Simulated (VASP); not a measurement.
Wanted: the native input for a VASP 6.6.1 run.

| Item | Value |
| --- | --- |
| Task | single point |
| Functional | PBE |
| Potentials or basis | VASP PAW PBE potentials, release 64 (Zr_sv, S) |
| Cutoff | 500 eV |
| k mesh | 13 × 13 × 13 |
| Occupations | fermi-dirac, width 0.05 eV |
| Spin | no spin polarisation |
| Dipole correction | no |
| Further INCAR settings | ALGO = Normal; EDIFF = 1e-06; NBANDS = 16 |

The structure of ZrS (zincblende type) lies in POSCAR:

```
ZrS
1.0
    0.0000000000      2.7745913369      2.7745913369
    2.7745913369      0.0000000000      2.7745913369
    2.7745913369      2.7745913369      0.0000000000
Zr S
1 1
Direct
    0.0000000000      0.0000000000      0.0000000000
    0.2500000000      0.2500000000      0.2500000000
```

One way to write it, as run:

INCAR

```
  ALGO = Normal
  EDIFF = 1E-6
  ENCUT = 500
  GGA = PE
  GGA_COMPAT = F
  ISIF = 2
  ISMEAR = -1
  LASPH = T
  LCHARG = F
  LREAL = F
  LWAVE = F
  NBANDS = 16
  NELM = 120
  PREC = Accurate
  SIGMA = 0.05
```

KPOINTS

```
k-points
0
Gamma
  13 13 13
```

Potentials or basis: VASP PAW PBE potentials, release 64 (Zr_sv, S).

Launch:

```bash
$ cat potpaw_PBE.64/Zr_sv/POTCAR potpaw_PBE.64/S/POTCAR > POTCAR
$ mpirun -np 1 vasp_std > vasp.out
```

It gave:

| Property | Result |
| --- | --- |
| Pressure | 11.9 GPa |
| Band gap on the k mesh | zero (bands 9 and 10 overlap by 0.80 eV) |

Caveat: the cell stands under pressure.

It took 32 s on 1 thread of Intel Xeon 8481C, on a shared host, peak memory 0.2 GiB.
